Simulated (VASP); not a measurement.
# ErOs (Fm-3m) in VASP: relaxation of cell and atoms with PBE

Aim: the relaxation of cell and atoms of ErOs with PBE.

All numbers are computed with VASP 6.6.1; they aren't measurements. Logs are shortened: lines on timing, memory, paths and dates and some standing lists are left out, and cuts for length are marked.

### 1 The cell of the first run

The structure is cubic, space group Fm-3m (No. 225). Conventional cell: a = 5.622 Å, b = 5.622 Å, c = 5.622 Å, α = 90.00°, β = 90.00°, γ = 90.00°. Er (site symmetry m-3m) has 6 Os at 2.81 Å within 3.7 Å. Os (site symmetry m-3m) has 6 Er at 2.81 Å within 3.7 Å.

The cell was generated, and may not be a known phase.

### 2 Relaxation of cell and atoms, PBE

INCAR reads:

```
PREC = Accurate ; ENCUT = 600
EDIFF = 1E-7 ; ISMEAR = 0
SIGMA = 0.1 ; LREAL = False
LASPH = True ; NELM = 200
ALGO = Normal ; ISIF = 3
LWAVE = False ; LCHARG = False
GGA = PE ; IBRION = 2
NSW = 90 ; EDIFFG = -0.04
GGA_COMPAT = False ; NELMIN = 4
LMAXMIX = 6
```

KPOINTS reads:

```
Automatic mesh
0
Gamma
  6 6 6
```

POSCAR reads:

```
ErOs
1.0
    0.0000000000      2.8109602800      2.8109602800
    2.8109602800      0.0000000000      2.8109602800
    2.8109602800      2.8109602800      0.0000000000
Er Os
1 1
Direct
    0.5000000000      0.5000000000      0.5000000000
    0.0000000000      0.0000000000      0.0000000000
```

Potentials or basis: VASP PAW PBE potentials, release 64 (Er, Os).

Started as:

```console
$ cat potpaw_PBE.64/Er/POTCAR potpaw_PBE.64/Os/POTCAR > POTCAR
$ mpirun -np 1 vasp_std > vasp.out
```

OUTCAR:

```text
PREC = Accurate
   ENCUT = 600
   EDIFF = 1E-7
   ISMEAR = 0
   LREAL = False
   LASPH = True
   NELM = 200
   ISIF = 3
   GGA = PE
   IBRION = 2
   NSW = 90
   EDIFFG = -0.04
   NELMIN = 4

 ion  position               nearest neighbor table
   1  0.500  0.500  0.500-   2 2.81   2 2.81   2 2.81   2 2.81   2 2.81   2 2.81
   2  0.000  0.000  0.000-   1 2.81   1 2.81   1 2.81   1 2.81   1 2.81   1 2.81

  LATTYP: Found a face centered cubic cell.
 ALAT       =     5.6219205600

  Lattice vectors:

 A1 = (   0.0000000000,   2.8109602800,   2.8109602800)
 A2 = (   2.8109602800,   0.0000000000,   2.8109602800)
 A3 = (   2.8109602800,   2.8109602800,   0.0000000000)

Analysis of symmetry for initial positions (statically):
=====================================================================
 Subroutine PRICEL returns:
 Original cell was already a primitive cell.

 Routine SETGRP: Setting up the symmetry group for a
 face centered cubic supercell.

 Subroutine GETGRP returns: Found 48 space group operations
 (whereof 48 operations were pure point group operations)
 out of a pool of 48 trial point group operations.

The static configuration has the point symmetry O_h .

Analysis of symmetry for dynamics (positions and initial velocities):
=====================================================================
 Subroutine PRICEL returns:
 Original cell was already a primitive cell.

 Routine SETGRP: Setting up the symmetry group for a
 face centered cubic supercell.

 Subroutine GETGRP returns: Found 48 space group operations
 (whereof 48 operations were pure point group operations)
 out of a pool of 48 trial point group operations.

The dynamic configuration has the point symmetry O_h .

 Subroutine INISYM returns: Found 48 space group operations
 (whereof 48 operations are pure point group operations),
 and found     1 'primitive' translations

----------------------------------------------------------------------------------------

                                     Primitive cell

  volume of cell :      44.4216

  direct lattice vectors                    reciprocal lattice vectors
     0.000000000  2.810960280  2.810960280    -0.177875157  0.177875157  0.177875157
     2.810960280  0.000000000  2.810960280     0.177875157 -0.177875157  0.177875157
     2.810960280  2.810960280  0.000000000     0.177875157  0.177875157 -0.177875157

  length of vectors
     3.975298151  3.975298151  3.975298151     0.308088809  0.308088809  0.308088809

  position of ions in fractional coordinates (direct lattice)
     0.500000000  0.500000000  0.500000000
     0.000000000  0.000000000  0.000000000

  ion indices of the primitive-cell ions
   primitive index   ion index
                 1           1
                 2           2

----------------------------------------------------------------------------------------

 KPOINTS: Automatic mesh

Automatic generation of k-mesh.
 Grid dimensions read from file:
 generate k-points for:    6    6    6

 Generating k-lattice:

  Cartesian coordinates                     Fractional coordinates (reciprocal lattice)
    -0.029645859  0.029645859  0.029645859     0.166666667  0.000000000  0.000000000
     0.029645859 -0.029645859  0.029645859     0.000000000  0.166666667  0.000000000
     0.029645859  0.029645859 -0.029645859     0.000000000  0.000000000  0.166666667

  Length of vectors
     0.051348135  0.051348135  0.051348135

  Shift w.r.t. Gamma in fractional coordinates (k-lattice)
     0.000000000  0.000000000  0.000000000

 Subroutine IBZKPT returns following result:
 ===========================================

 Found     16 irreducible k-points:

 Following reciprocal coordinates:
            Coordinates               Weight
  0.000000  0.000000  0.000000      1.000000
  0.166667  0.000000  0.000000      8.000000
  0.333333  0.000000  0.000000      8.000000
  0.500000  0.000000  0.000000      4.000000
  0.166667  0.166667  0.000000      6.000000
  0.333333  0.166667  0.000000     24.000000
[... 8 lines left out ...]
 -0.333333  0.333333  0.166667     24.000000
 -0.333333  0.500000  0.166667     12.000000
   k-points           NKPTS =     16   k-points in BZ     NKDIM =     16   number of bands    NBANDS=     19
   number of dos      NEDOS =    301   number of ions     NIONS =      2
   total plane-waves  NPLWV =  32768
   dimension x,y,z NGX =    32 NGY =   32 NGZ =   32
   dimension x,y,z NGXF=    64 NGYF=   64 NGZF=   64
   ions per type =               1   1
   NGX,Y,Z   is equivalent  to a cutoff of  13.38, 13.38, 13.38 a.u.
   NGXF,Y,Z  is equivalent  to a cutoff of  26.76, 26.76, 26.76 a.u.
 SYSTEM =  unknown system
   PREC   = accura    normal or accurate (medium, high low for compatibility)
   ISTART =      0    job   : 0-new  1-cont  2-samecut
   ICHARG =      2    charge: 1-file 2-atom 10-const
   ISPIN  =      1    spin polarized calculation?
   LNONCOLLINEAR =      F non collinear calculations
   LSORBIT =      F    spin-orbit coupling
   LASPH  =      T    aspherical Exc in radial PAW
   ENCUT  =  600.0 eV  44.10 Ry    6.64 a.u.   7.94  7.94  7.94*2*pi/ulx,y,z
   NELM   =    200;   NELMIN=  4; NELMDL= -5     # of ELM steps
   EDIFF  = 0.1E-06   stopping-criterion for ELM
   LREAL  =      F    real-space projection
   EDIFFG = -.4E-01   stopping-criterion for IOM
   NSW    =     90    number of steps for IOM
   IBRION =      2    ionic relax: 0-MD 1-quasi-New 2-CG
   NFREE  =      1    steps in history (QN), initial steepest desc. (CG)
   ISIF   =      3    stress and relaxation
   ISYM   =      2    0-nonsym 1-usesym 2-fastsym
   POTIM  = 0.5000    time-step for ionic-motion
   TEBEG  =    0.0;   TEEND  =   0.0 temperature during run
   PSTRESS=    0.0 pullay stress
   NELECT =      30.0000    total number of electrons
   NUPDOWN=      -1.0000    fix difference up-down
   EMIN   =  10.00;   EMAX   =-10.00  energy-range for DOS
   EFERMI =   0.00;   METHOD = LEGACY
   ISMEAR =     0;   SIGMA  =   0.10  broadening in eV -4-tet -1-fermi 0-gaus
   EFERMI_NEDOS =   21; number of points for ismear=-14 and -15
   IALGO  =     38    algorithm
   IMIX   =      4    mixing-type and parameters
     AMIX     =   0.40;   BMIX     =  1.00
     AMIX_MAG =   1.60;   BMIX_MAG =  1.00
  volume/ion in A,a.u.               =      22.21       149.89
  Fermi-wavevector in a.u.,A,eV,Ry     =   1.436318  2.714247 28.068939  2.063009
  Thomas-Fermi vector in A             =   2.555519
   LORBIT       =      0    0 simple, 1 ext, 2 COOP (PROOUT), +10 PAW based schemes
   GGA     = PE    functional components
   LHFCALC =     F    Hartree Fock is set to
   AEXX    =    0.0000 exact exchange contribution
   IVDW    =     0    specifies the selected vdW correction
   LEPSILON=     F    determine dielectric tensor
   LRPA    =     F    only Hartree local field effects (RPA)
 conjugate gradient relaxation of ions
 non-spin polarized calculation
 Gauss-broadening in eV      SIGMA  =   0.10
  energy-cutoff  :      600.00
  volume of cell :       44.42
 maximum number of plane-waves:      1524
   NGX = 15   NGY = 15   NGZ = 15

--------------------------------------- Ionic step        1  -------------------------------------------

 number of electron      29.9999993 magnetization

 Free energy of the ion-electron system (eV)
  ---------------------------------------------------
  ext. energy  EPLUGINS =         0.00000000
  ---------------------------------------------------
  free energy    TOTEN  =       -13.44705447 eV

  energy without entropy =      -13.36010660  energy(sigma->0) =      -13.40358054

------------------------ aborting loop because EDIFF is reached ----------------------------------------

  FORCE on cell =-STRESS in cart. coord.  units (eV):
  Direction    XX          YY          ZZ          XY          YZ          ZX
  --------------------------------------------------------------------------------------
  -------------------------------------------------------------------------------------
  Total       -0.7825702     -0.7825702     -0.7825702      0.0000000     -0.0000000      0.0000000
  in kB      -28.2253792    -28.2253792    -28.2253792      0.0000000     -0.0000000      0.0000000
  external PRESSURE =     -28.2253792 kB  Pullay stress =       0.0000000 kB

 VOLUME and BASIS-vectors are now :
 -----------------------------------------------------------------------------
  energy-cutoff  :      600.00
  volume of cell :       44.42
      direct lattice vectors                 reciprocal lattice vectors
     0.000000000  2.810960280  2.810960280    -0.177875157  0.177875157  0.177875157
     2.810960280  0.000000000  2.810960280     0.177875157 -0.177875157  0.177875157
     2.810960280  2.810960280  0.000000000     0.177875157  0.177875157 -0.177875157
[... 109 lines left out ...]
 POSITION                                       TOTAL-FORCE (eV/Angst)
 -----------------------------------------------------------------------------------
      2.78539      2.78539      2.78539        -0.000000     -0.000000     -0.000000
      0.00000      0.00000      0.00000         0.000000      0.000000      0.000000
 -----------------------------------------------------------------------------------
    total drift:                               -0.000000     -0.000000      0.000000

  FREE ENERGIE OF THE ION-ELECTRON SYSTEM (eV)
  ---------------------------------------------------
  free  energy   TOTEN  =       -13.4603152866 eV

  energy  without entropy=      -13.3766743129  energy(sigma->0) =      -13.41849480

--------------------------------------- Ionic step        5  -------------------------------------------

 number of electron      30.0000007 magnetization

 Free energy of the ion-electron system (eV)
  ---------------------------------------------------
  ext. energy  EPLUGINS =         0.00000000
  ---------------------------------------------------
  free energy    TOTEN  =       -13.46071477 eV

  energy without entropy =      -13.37730831  energy(sigma->0) =      -13.41901154

 E-fermi :   3.4206     XC(G=0): -11.6483

 val. band max:        3.4011654416   @ k =  -0.1667   0.1667   0.0000
 cond. band min:       3.4331139457   @ k =   0.5000   0.1667   0.0000
 fundamental gap:      0.0319485041
 Fermi energy:         3.4205966633

 k-point     1 :       0.0000    0.0000    0.0000
  band No.  band energies     occupation
      1     -44.0014      2.00000
      2     -18.1712      2.00000
      3     -18.1712      2.00000
      4     -18.1712      2.00000
      5      -2.4936      2.00000
      6       1.0874      2.00000
[... 11 lines left out ...]
     18      10.3661      0.00000
     19      10.3661      0.00000
[... 350 lines left out ...]
 POSITION                                       TOTAL-FORCE (eV/Angst)
 -----------------------------------------------------------------------------------
      2.78248      2.78248      2.78248        -0.000000      0.000000     -0.000000
      0.00000      0.00000      0.00000         0.000000     -0.000000      0.000000
 -----------------------------------------------------------------------------------
    total drift:                               -0.000000     -0.000000      0.000000

  FREE ENERGIE OF THE ION-ELECTRON SYSTEM (eV)
  ---------------------------------------------------
  free  energy   TOTEN  =       -13.4607147673 eV

  energy  without entropy=      -13.3773083140  energy(sigma->0) =      -13.41901154

 reached required accuracy - stopping structural energy minimisation
```

Wall time 3.3 min (1 thread of Intel Xeon 8481C, shared host); peak memory 0.21 GiB.

What came out:

```
Free energy                           : -13.4607 eV
Relaxed volume                        : 21.54 Å³/atom
Relaxed cell                          : a = 3.935 Å, b = 3.935 Å, c = 3.935 Å, α = 60.00°, β = 60.00°, γ = 60.00°
Space group after relaxing (to 0.1 Å) : Fm-3m (No. 225)
Energy gained by relaxing             : 6.8 meV/atom
Ionic steps                           : 5
Pressure after relaxing               : -0.2 GPa
Band gap on the k mesh                : zero (bands 15 and 16 overlap by 0.32 eV)
```

Step by step:
| step | energy change (eV) | largest force (eV/Å) | pressure (GPa) | volume (Å³) |
| --- | --- | --- | --- | --- |
| 1 | 0.0000 | 0.0000 | -2.82 | 44.42 |
| 2 | -0.0073 | 0.0000 | 2.17 | 41.95 |
| 3 | -0.0138 | 0.0000 | 0.73 | 42.92 |
| 4 | -0.0133 | 0.0000 | -0.60 | 43.22 |
| 5 | -0.0137 | 0.0000 | -0.17 | 43.08 |

Final structure:
```
Er Os
1.0
     0.00000    2.78248    2.78248
     2.78248    0.00000    2.78248
     2.78248    2.78248    0.00000
Er Os
1 1
Direct
  0.50000 0.50000 0.50000
  0.00000 0.00000 0.00000
```

Levels at points of the mesh, in eV from the Fermi level:
```tsv
k point	band 12	band 13	band 14	band 15	band 16	band 17	band 18	band 19
(0.00, 0.00, 0.00)	-0.35	-0.35	-0.25	-0.18	-0.18	-0.18	6.95	6.95
(0.50, 0.00, 0.00)	-0.17	-0.13	0.14	0.14	0.57	0.57	1.16	2.57
(0.50, 0.50, 0.00)	-0.26	-0.26	-0.26	-0.13	0.03	0.03	1.42	6.25
```

Caveat: spin-orbit coupling is left out, which moves the levels of the heavy elements; semilocal functionals describe open f shells poorly, which spoils levels, moments and volumes.

The gap in the log of VASP goes by the Fermi energy; the results here count the filled bands.